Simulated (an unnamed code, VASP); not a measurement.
**MgO: VASP beside the unnamed code**

```xyz
4
Lattice="3.3869 0.0000 0.0000 -1.6934 2.9331 0.0000 0.0000 0.0000 5.1854" Properties=species:S:1:pos:R:3 pbc="T T T"
Mg    0.0000    1.9554   -0.0451
Mg    1.6934    0.9777    2.5476
O     0.0000    1.9554    1.9896
O     1.6934    0.9777    4.5823
```

Change from the starting cell: hydrostatic strain +3.0%.

Alike in both runs: task single point; functional HSE06; k mesh 6 × 6 × 4; no spin polarisation.

|  | VASP | unnamed code |
| --- | --- | --- |
| version | VASP 6.6.1 | unnamed code |
| potentials or method | VASP PAW PBE potentials, release 64 (Mg, O) | plane waves, PAW |
| plane-wave cutoff (eV) | 520 | 420 |
| occupations | gaussian, width 0.01 eV | fixed |
| valence electrons in the cell | 16 | 32 |

|  | VASP | unnamed code | unnamed code less VASP |
| --- | --- | --- | --- |
| gap on the k mesh at the Fermi level (eV) | 4.62 | 4.65 | +0.031 |
| pressure (GPa) | -9.6 | -9.4 | +0.19 |
| traceless stress, the component that is largest in VASP (GPa) | 1.41 | 1.38 | -0.033 |
| rms of the force components (eV/Å) | 0.003 | 0.003 | +0.0004 |

Atom by atom the forces differ by 0.000 eV/Å (rms over components). VASP's potentials hold 16 valence electrons a cell and the unnamed code's 32, so a difference there can come from the potentials and not from the codes. The unnamed code's warnings: stress exchange threshold loose, stress scf threshold loose.

Cost of the runs:

|  | VASP | unnamed code |
| --- | --- | --- |
| wall time | not given | 12 s |
| run on | 1 core | 2 threads |
| processor | Intel Xeon 6975P-C (Granite Rapids) | AMD EPYC 7R13 (Zen 3) |
| GPUs | none | 1 NVIDIA H100 GPU |
| launch command | `mpirun -np 1 vasp_std > vasp.out` | not recorded |

Each run was timed once on a host shared with other jobs, which can slow it. A time includes anything else that the run computed. The unnamed code was a development build. These times show the scale of the cost.
